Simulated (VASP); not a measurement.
# Ni (P6_3/mmc) in VASP: notebook, part 3 of 3

VASP 6.6.1. The steps go on from the part before.

## Step 6: Single point, PBEsol

This run uses another cell than the first one, of 10.39 Å³/atom, 0.962 times its volume.

INCAR

```
SYSTEM = Ni
PREC     = Accurate       ! precision mode
ENCUT    = 520            ! plane-wave cutoff, eV
EDIFF    = 1E-6           ! SCF threshold, eV
ISMEAR   = -1             ! smearing method
SIGMA    = 0.1            ! smearing width, eV
LREAL    = .False.        ! projectors in reciprocal space
LASPH    = .True.         ! aspherical terms in the spheres
NELM     = 60             ! most SCF steps
ALGO     = Normal         ! electronic algorithm
ISIF     = 2              ! what is computed and relaxed
LWAVE    = .False.        ! write WAVECAR
LCHARG   = .True.         ! write CHGCAR
GGA      = PS             ! functional
LELF     = .True.         ! ELF
LVHAR    = .True.       
NBANDS   = 17             ! bands
```

KPOINTS

```
Automatic mesh
0
Gamma
  24 24 13
  0 0 0
```

POSCAR

```
Ni
1.0
    2.4434674628      0.0000000000      0.0000000000
   -1.2217337314      2.1161048961      0.0000000000
    0.0000000000      0.0000000000      4.0175301701
Ni
2
Direct
    0.3333333333      0.6666666667      0.2500000000
    0.6666666667      0.3333333333      0.7500000000
```

Potentials or basis: VASP PAW PBE potentials, release 64 (Ni).

The run is started by

```bash
$ cat potpaw_PBE.64/Ni/POTCAR > POTCAR
$ mpirun -np 1 vasp_std > vasp.out
```

OUTCAR:

```text
SYSTEM = Ni
   PREC = Accurate
   ENCUT = 520
   EDIFF = 1E-6
   ISMEAR = -1
   LREAL = .False.
   LASPH = .True.
   NELM = 60
   ISIF = 2
   GGA = PS

 ion  position               nearest neighbor table
   1  0.333  0.667  0.250-   2 2.45   2 2.45   2 2.45   2 2.45   2 2.45   2 2.45
   2  0.667  0.333  0.750-   1 2.45   1 2.45   1 2.45   1 2.45   1 2.45   1 2.45

  LATTYP: Found a hexagonal cell.
 ALAT       =     2.4434674628
 C/A-ratio  =     1.6441922110

  Lattice vectors:
[... 192 lines left out ...]
      4       7.7704      2.00000
      5       7.7704      2.00000
      6       8.0658      2.00000
[... 457 lines left out ...]
      4       7.4349      2.00000
      5       7.6933      2.00000
      6       7.7585      2.00000
[... 9 lines left out ...]
     16      23.8139      0.00000
     17      24.8609      0.00000

 [... further k-points ...]
[... 5 lines left out ...]
  --------------------------------------------------------------------------------------
  -------------------------------------------------------------------------------------
  Total        0.0024799      0.0024799     -0.0083165     -0.0000000      0.0000000      0.0000000
  in kB        0.1912703      0.1912703     -0.6414281     -0.0000000      0.0000000      0.0000000
  external PRESSURE =      -0.0862958 kB  Pullay stress =       0.0000000 kB

 VOLUME and BASIS-vectors are now :
 -----------------------------------------------------------------------------
  energy-cutoff  :      520.00
  volume of cell :       20.77
      direct lattice vectors                 reciprocal lattice vectors
     2.443467463  0.000000000  0.000000000     0.409254478  0.236283183  0.000000000
    -1.221733731  2.116104896  0.000000000     0.000000000  0.472566366  0.000000000
     0.000000000  0.000000000  4.017530170     0.000000000  0.000000000  0.248909145

 POSITION                                       TOTAL-FORCE (eV/Angst)
 -----------------------------------------------------------------------------------
     -0.00000      1.41074      1.00438        -0.000000      0.000000      0.000000
      1.22173      0.70537      3.01315         0.000000     -0.000000      0.000000
 -----------------------------------------------------------------------------------
    total drift:                               -0.000000      0.000000     -0.000000

  FREE ENERGIE OF THE ION-ELECTRON SYSTEM (eV)
  ---------------------------------------------------
  free  energy   TOTEN  =       -12.2220662700 eV

  energy  without entropy=      -12.0380147742  energy(sigma->0) =      -12.13004052
```

stdout:

```text
POSCAR found type information on POSCAR Ni
 POSCAR found :  1 types and       2 ions
 scaLAPACK will be used
 -----------------------------------------------------------------------------
|                                                                             |
|                                                                             |
|     You enforced a specific xc type in the INCAR file but a different       |
|     I HOPE YOU KNOW WHAT YOU ARE DOING!                                     |
|                                                                             |
 -----------------------------------------------------------------------------

 LDA part: xc-table for (Slater+PW92), standard interpolation
 POSCAR, INCAR and KPOINTS ok, starting setup
 FFT: planning ... GRIDC
 FFT: planning ... GRID_SOFT
 FFT: planning ... GRID
 WAVECAR not read
 entering main loop
```

It took 71 s on 1 thread of Intel Xeon Platinum 8488C (Sapphire Rapids), shared host; peak memory 0.23 GiB.

Results:

| Property | Result |
| --- | --- |
| Free energy | -12.2221 eV |
| Pressure | 0.0 GPa |
| Band gap on the k mesh | zero (band 10 reaches 9.82 eV, above the bottom of band 11 at 9.28 eV) |

Stress tensor (GPa, compression positive):
```
 0.02  0.00  0.00
 0.00  0.02  0.00
 0.00  0.00 -0.06
```

Levels at points of the mesh, in eV from the Fermi level:
| k point | band 6 | band 7 | band 8 | band 9 | band 10 | band 11 | band 12 | band 13 | band 14 | band 15 |
| --- | --- | --- | --- | --- | --- | --- | --- | --- | --- | --- |
| (0.00, 0.00, 0.00) | -1.66 | -1.66 | -1.20 | -1.20 | -0.38 | -0.17 | -0.17 | 6.24 | 23.13 | 25.49 |
| (0.50, 0.00, 0.00) | -1.96 | -1.64 | -0.04 | 0.02 | 0.09 | 1.61 | 3.54 | 9.78 | 10.38 | 12.97 |

Caveat: the PAW data sets were made with another functional, which shifts forces and pressure a little; the run has no spin polarisation. Spin polarisation is off, so any magnetic state and its effect on volume and gap are missing.

## Step 7: Single point, PBEsol, collinear spin, ferromagnetic start

This run uses another cell than the first one, of 10.41 Å³/atom, 0.964 times its volume.

INCAR

```
SYSTEM = Ni
PREC = Accurate ; ENCUT = 520
EDIFF = 1E-6 ; ISMEAR = -1
SIGMA = 0.05 ; LREAL = .FALSE.
LASPH = .TRUE. ; NELM = 150
ALGO = Normal ; ISIF = 2
LWAVE = .FALSE. ; LCHARG = .FALSE.
ISPIN = 2 ; MAGMOM = 0.663 0.663
LORBIT = 11 ; LMAXMIX = 4
GGA = PS ; NBANDS = 21
```

KPOINTS

```
regular mesh
0
G
  24 24 13
  0 0 0
```

POSCAR

```
Ni
1.0
    2.4476145418      0.0000000000      0.0000000000
   -1.2238072709      2.1196963718      0.0000000000
    0.0000000000      0.0000000000      4.0142547289
Ni
2
Direct
    0.3333333333      0.6666666667      0.2500000000
    0.6666666667      0.3333333333      0.7500000000
```

The run is started by

```bash
$ cat potpaw_PBE.64/Ni/POTCAR > POTCAR
$ mpirun -np 1 vasp_std > vasp.out
```

It took 4 min on 1 thread of Intel Xeon Platinum 8259CL at 2.50GHz (Skylake/Cascade Lake), shared host; peak memory 0.34 GiB.

The run converged. Its results:

```
Free energy                                           : -12.2351 eV
Pressure                                              : -0.1 GPa
Net moment                                            : 1.25 μB per cell
Site moments                                          : Ni +0.63 μB
Valence electrons inside the program's atomic spheres : Ni 9.40
```

Stress tensor (GPa, compression positive):
```
-0.19  0.00  0.00
 0.00 -0.19  0.00
 0.00  0.00 -0.02
```

Levels at points of the mesh, in eV from the Fermi level:
Spin up:
```
           k point  band 9  band 10  band 11  band 12  band 13  band 14
(0.00, 0.00, 0.00)   -1.73    -0.72    -0.72    -0.50     5.89    22.96
(0.50, 0.00, 0.00)   -0.53    -0.47     1.20     3.16     9.54    10.14
```
Spin down:
```csv
k point,band 7,band 8,band 9,band 10,band 11,band 12
"(0.00, 0.00, 0.00)",-1.49,-1.06,-1.06,-0.52,-0.01,-0.01
"(0.50, 0.00, 0.00)",-1.49,0.15,0.20,0.28,1.68,3.54
```

Caveat: the PAW data sets were made with another functional, which shifts forces and pressure a little.

## Step 8: Overview

```tsv
task	spin	cell	k mesh	cutoff (eV)	smearing	gap on the mesh (eV)	pressure (GPa)
single point	off	a = 2.476, b = 2.476, c = 4.070 Å, angles 90.0, 90.0, 120.0°, 2 atoms	17 × 17 × 9	520	fermi-dirac 0.1 eV	none	-8.1
single point	off	a = 2.507, b = 2.507, c = 4.122 Å, angles 90.0, 90.0, 120.0°, 2 atoms	17 × 17 × 9	520	fermi-dirac 0.1 eV	none	-14.4
single point	off	a = 2.538, b = 2.538, c = 4.172 Å, angles 90.0, 90.0, 120.0°, 2 atoms	17 × 17 × 9	520	fermi-dirac 0.1 eV	none	-19.4
relaxation of cell and atoms	off	relaxed from a = 2.492, b = 2.492, c = 4.069 Å, angles 90.0, 90.0, 120.0°, 2 atoms	14 × 14 × 8	600	fermi-dirac 0.1 eV	none	0.0
single point	off	a = 2.443, b = 2.443, c = 4.018 Å, angles 90.0, 90.0, 120.0°, 2 atoms	24 × 24 × 13	520	fermi-dirac 0.1 eV	none	0.0
single point	collinear, ferromagnetic start	a = 2.448, b = 2.448, c = 4.014 Å, angles 90.0, 90.0, 120.0°, 2 atoms	24 × 24 × 13	520	fermi-dirac 0.05 eV	none	-0.1
```

Alike in all rows: level PBEsol; potentials or basis VASP PAW PBE potentials, release 64 (Ni).

Caveats: the PAW data sets were made with another functional, which shifts forces and pressure a little.

Total energies depend on the potentials used, so only differences within one code and one set of settings carry meaning.
